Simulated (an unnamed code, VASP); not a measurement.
One calculation of MnO, two programs

Contents of POSCAR:

```
MnO
1.0
    0.0000000000      2.2220003300      2.2220003300
    2.2220003300      0.0000000000      2.2220003300
    2.2220003300      2.2220003300      0.0000000000
Mn O
1 1
Direct
    0.0000000000      0.0000000000      0.0000000000
    0.5000000000      0.5000000000      0.5000000000
```

INCAR.step1

```
PREC = Accurate
ENCUT = 520
EDIFF = 1E-5
ISMEAR = -1
SIGMA = 0.05
LREAL = F
LASPH = T
NELM = 150
ALGO = Normal
ISIF = 2
LWAVE = T
ISPIN = 2
MAGMOM = 4 0
LORBIT = 11
LMAXMIX = 4
NBANDS = 20
GGA = PE
KPAR = 4
```

INCAR.step2

```
PREC = Accurate
ENCUT = 520
EDIFF = 1E-6
ISMEAR = -1
SIGMA = 0.05
LREAL = F
LASPH = T
NELM = 150
ALGO = Normal
ISIF = 2
LWAVE = F
LCHARG = T
ISPIN = 2
MAGMOM = 4 0
LORBIT = 11
LMAXMIX = 4
GGA = PE
LHFCALC = T
AEXX = 0.25
HFSCREEN = 0.2078699
PRECFOCK = Normal
LVHAR = T
NBANDS = 20
ISTART = 1
KPAR = 4
```

KPOINTS

```
regular mesh
0
Gamma
  6 6 6
```

File input.yaml:

```yaml
crystal:
  lattice:
    - [0.0, 2.22200033, 2.22200033]
    - [2.22200033, 0.0, 2.22200033]
    - [2.22200033, 2.22200033, 0.0]
  atoms:
    - { symbol: Mn, position: [0.0, 0.0, 0.0], spin: 4.0 }
    - { symbol: O, position: [0.5, 0.5, 0.5] }
hamiltonian:
  xc:
    exchange: pbe
    correlation: pbe
    exx: { coeff: 0.25, omega: 0.2078699 }
  pseudopotentials: { kind: paw }
magnetization:
  spin_polarized: true
kpoints:
  mp_grid: { grid: [6, 6, 6] }
scf:
  occupations: { method: fermi_dirac, width: 0.05 }
output:
  forces: true
  stress: true
  eigenvalues: true
  write_density: true
  write_potential: true
  elf: true
  volumetric_format: npy
```

Alike in both runs: task single point; functional PBE-based screened hybrid with 25 % exact exchange with a share of 0.25 of exact exchange and HFSCREEN = 0.2078699; k mesh 6 × 6 × 6; occupations fermi-dirac, width 0.05 eV; collinear spin.

```csv
,VASP,unnamed code
version,VASP 6.6.1,unnamed code
potentials or method,"VASP PAW PBE potentials, release 64 (Mn_pv, O)",unnamed-code PAW
plane-wave cutoff (eV),520,420
valence electrons in the cell,19,21
```

VASP gave:

- gap on the k mesh at the Fermi level (eV): 1.25
- least direct gap on the mesh (eV): 4.06
- pressure (GPa): 1.8
- net moment per atom (μB): 2.50
- size of the moment on the site where the two differ most (μB): 4.58

Q: Which values does the unnamed code return?

A: gap on the k mesh at the Fermi level (eV): 1.24; least direct gap on the mesh (eV): 4.07; pressure (GPa): 1.2; net moment per atom (μB): 2.50; size of the moment on the site where the two differ most (μB): 4.30.

VASP's potentials were made for PBE, not for PBE-based screened hybrid with 25 % exact exchange. Site moments also hang on the region over which each program counts them. VASP's potentials hold 19 valence electrons a cell and the unnamed code's 21, so a difference there can come from the potentials and not from the codes.

Noted on the unnamed code's run: the magnetic or orbital state may not be the lowest.

How long it took:

|  | VASP | unnamed code |
| --- | --- | --- |
| wall time | not given | 19 s |
| run on | 4 cores (one MPI rank each) | 2 threads |
| processor | Intel Xeon Platinum 8488C (Sapphire Rapids) | Intel Xeon Platinum 8488C (Sapphire Rapids) |
| launch command | `mpirun -np 4 vasp_std > vasp.out` | `dft run input.yaml --threads 2 --pin off --max-ram 5632MiB --backend cpu --events-out ev --progress --plain --runs-dir out` |

Each time is that of a single run on a shared host, so it is rough. A time includes anything else that the run computed. The unnamed code was a development build.
